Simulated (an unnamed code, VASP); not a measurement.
# ErMo in VASP and in the unnamed code

The input INCAR:

```
SYSTEM = ErMo
  PREC = Accurate
  ENCUT = 600
  EDIFF = 1E-6
  ISMEAR = -1
  SIGMA = 0.1
  LREAL = .FALSE.
  LASPH = .TRUE.
  NELM = 200
  ALGO = Normal
  ISIF = 2
  LWAVE = .FALSE.
  LCHARG = .TRUE.
  GGA = PE
  LELF = .TRUE.
  LVHAR = .TRUE.
  NBANDS = 25
  GGA_COMPAT = .FALSE.
  LMAXMIX = 6
```

KPOINTS

```
regular mesh
0
G
  8 8 8
  0 0 0
```

The input POSCAR:

```
ErMo
1.0
    0.0000000000      2.6126113900      2.6126113900
    2.6126113900      0.0000000000      2.6126113900
    2.6126113900      2.6126113900      0.0000000000
Er Mo
1 1
Direct
    0.0000000000      0.0000000000      0.0000000000
    0.5000000000      0.5000000000      0.5000000000
```

Input for the unnamed code:

```yaml
crystal:
  lattice:
    - [0.0, 2.61261139, 2.61261139]
    - [2.61261139, 0.0, 2.61261139]
    - [2.61261139, 2.61261139, 0.0]
  atoms:
    - { symbol: Er, position: [0.0, 0.0, 0.0] }
    - { symbol: Mo, position: [0.5, 0.5, 0.5] }
kpoints:
  mp_grid: { grid: [8, 8, 8], shift: [0, 0, 0] }
magnetization:
  spin_polarized: false
scf:
  occupations: { method: fermi_dirac }
  lower_state_search: "off"
  max_iter: 200
hamiltonian:
  pseudopotentials: { kind: paw }
  xc: pbe
basis:
  ecutwfc: 420
  fft_grid_basis: typed
output:
  forces: true
  stress: true
  eigenvalues: true
  bader: true
  populations: true
  elf: true
  write_potential: true
  volumetric_format: npy
  dos:
    e_range: [-12, 8]
    de: 0.05
    projected: { site_lists: { Er: [Er], Mo: [Mo] } }
checkpoint:
  read: saved_state
```

Alike in both runs: task single point; functional PBE; k mesh 8 × 8 × 8; no spin polarisation.

|  | VASP | unnamed code |
| --- | --- | --- |
| version | VASP 6.6.1 | unnamed code |
| potentials or method | VASP PAW PBE potentials, release 64 (Er, Mo_sv) | PAW plane waves |
| plane-wave cutoff (eV) | 600 | 420 |
| occupations | fermi-dirac, width 0.1 eV | fermi-dirac |
| valence electrons in the cell | 36 | 36 |

The unnamed code gave:

| Item | Value |
| --- | --- |
| pressure (GPa) | 20.0 |

Task: Which values does VASP return?

Result: Pressure (GPa): 20.7.

Neither program's run includes spin-orbit coupling.
